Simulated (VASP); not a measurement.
AlFe:

```
Al Fe
1.0
     2.93382    0.00000    0.00000
     0.00000    2.93382    0.00000
     0.00000    0.00000    2.93382
Al Fe
1 1
Direct
  0.00000 0.00000 0.00000
  0.50000 0.50000 0.50000
```

| Quantity | Value |
| --- | --- |
| Program | VASP 6.6.1 |
| Task | relaxation of cell and atoms |
| Functional | PBEsol |
| Potentials or basis | VASP PAW PBE potentials, release 64 (Al, Fe) |
| Cutoff | 600 eV |
| k mesh | 6 × 6 × 6 |
| Occupations | fermi-dirac, width 0.1 eV |
| Spin | no spin polarisation |

At the start: pressure -15.0 GPa; volume 12.63 Å³/atom.

Task: How do energy, volume and symmetry change on relaxing?

Result: Over 5 steps the energy falls by 58.4 meV/atom and the volume is 11.48 Å³/atom (-9.0 %); space group Pm-3m (No. 221, to 0.1 Å) before and after.

Step by step:
| step | energy change (eV) | largest force (eV/Å) | pressure (GPa) | volume (Å³) |
| --- | --- | --- | --- | --- |
| 1 | 0.0000 | 0.0000 | -14.98 | 25.25 |
| 2 | -0.0217 | 0.0000 | 18.42 | 21.18 |
| 3 | -0.1168 | 0.0000 | -0.20 | 22.98 |
| 4 | -0.1168 | 0.0000 | 0.15 | 22.94 |
| 5 | -0.1168 | 0.0000 | -0.12 | 22.97 |

Final structure:
```yaml
crystal:
  lattice:
    - [2.84261, 0.00000, 0.00000]
    - [0.00000, 2.84261, 0.00000]
    - [0.00000, 0.00000, 2.84261]
  atoms:
    - { symbol: Al, position: [0.00000, 0.00000, 0.00000] }
    - { symbol: Fe, position: [0.50000, 0.50000, 0.50000] }
```

Caveat: the PAW data sets were made with another functional, which shifts forces and pressure a little; the run has no spin polarisation.

Time and hardware: the PBEsol cell relaxation behind this (2 atoms in its input) took 20 s of wall time on one MPI rank of AMD EPYC 7R43 (Zen 3). Launch command: `mpirun -np 1 vasp_std > vasp.out`. The host was shared with other jobs, which can slow a run.
